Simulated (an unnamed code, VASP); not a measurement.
TiH in VASP and in the unnamed code

Contents of POSCAR:

```
TiH
1.0
    2.9474928546      0.0000000000      0.0000000000
    0.0000000000      2.9474928546      0.0000000000
    0.0000000000      0.0000000000      4.5681404800
Ti H
2 2
Direct
    0.5000000000      0.0000000000      0.5000000000
    0.0000000000      0.5000000000      0.0000000000
    0.0000000000      0.0000000000      0.2500000000
    0.0000000000      0.0000000000      0.7500000000
```

The input INCAR.step1:

```
ALGO = Normal
EDIFF = 1E-5
EDIFFG = -0.005
ENCUT = 550
GGA = PE
GGA_COMPAT = F
IBRION = 2
ISIF = 3
ISMEAR = 0
LASPH = T
LCHARG = F
LREAL = F
LWAVE = T
NELM = 120
NELMIN = 4
NSW = 100
PREC = Accurate
SIGMA = 0.1
```

The input INCAR.step2:

```
ALGO = Normal
EDIFF = 1E-7
EDIFFG = -0.02
ENCUT = 550
GGA_COMPAT = F
IBRION = 2
ISIF = 3
ISMEAR = 0
ISTART = 1
LASPH = T
LCHARG = F
LMIXTAU = T
LREAL = F
LWAVE = F
METAGGA = R2SCAN
NELM = 120
NELMIN = 4
NSW = 90
PREC = Accurate
SIGMA = 0.1
```

Contents of KPOINTS:

```
k-points
0
Gamma
  12 12 8
```

Input for the unnamed code:

```yaml
crystal:
  lattice:
    - [2.9474928546, 0.0, 0.0]
    - [0.0, 2.9474928546, 0.0]
    - [0.0, 0.0, 4.56814048]
  atoms:
    - { symbol: Ti, position: [0.5, 0.0, 0.5] }
    - { symbol: Ti, position: [0.0, 0.5, 0.0] }
    - { symbol: H, position: [0.0, 0.0, 0.25] }
    - { symbol: H, position: [0.0, 0.0, 0.75] }
basis:
  ecutwfc: 500
kpoints:
  mp_grid: { grid: [12, 12, 8] }
hamiltonian:
  xc: r2scan
scf:
  occupations: { method: gaussian, width: 0.1 }
output:
  forces: true
  stress: true
  eigenvalues: true
relax:
  adjacent_minimum: "off"
  f_tol: 0.02
  max_steps: 70
  cell: { stress_tol: 0.1 }
```

Alike in both runs: task relaxation of cell and atoms; functional r2SCAN; k mesh 12 × 12 × 8; occupations gaussian, width 0.1 eV; no spin polarisation.

|  | VASP | unnamed code |
| --- | --- | --- |
| version | VASP 6.6.1 | unnamed code |
| potentials or method | VASP PAW PBE potentials, release 64 (Ti_sv, H) | scalar-relativistic, plane waves, PAW |
| plane-wave cutoff (eV) | 550 | 500 |
| valence electrons in the cell | 26 | 26 |

|  | VASP | unnamed code | unnamed code less VASP |
| --- | --- | --- | --- |
| gap on the k mesh at the Fermi level, each at its own relaxed structure (eV) | none | none | - |
| relaxed volume (Å³/atom) | 9.92 | 9.89 | -0.028 |
| relaxed length of the cell vector where the two differ most in proportion (Å) | 4.568 | 4.559 | -0.0094 |

VASP's potentials were made for PBE, not for r2SCAN. A gap of «none» marks a metal or a gap that the smearing closes.

Noted on VASP's run: the relaxation stopped at its first step, so nothing moved.

Run times:

|  | VASP | unnamed code |
| --- | --- | --- |
| wall time | not given | 24 s |
| run on | 1 core | 2 threads |
| processor | virtual AMD Turin | Arm Neoverse V1 |
| launch command | `mpirun -np 1 vasp_std > vasp.out` | `dft run input.yaml --threads 2 --pin off --max-ram 5120MiB --backend cpu --events-out ev --progress --plain --runs-dir out` |

Each time is that of a single run on a shared host, so it is rough. The unnamed code's time covers its whole relaxation, of 4 steps. The unnamed code was a development build. These times show the scale of the cost.
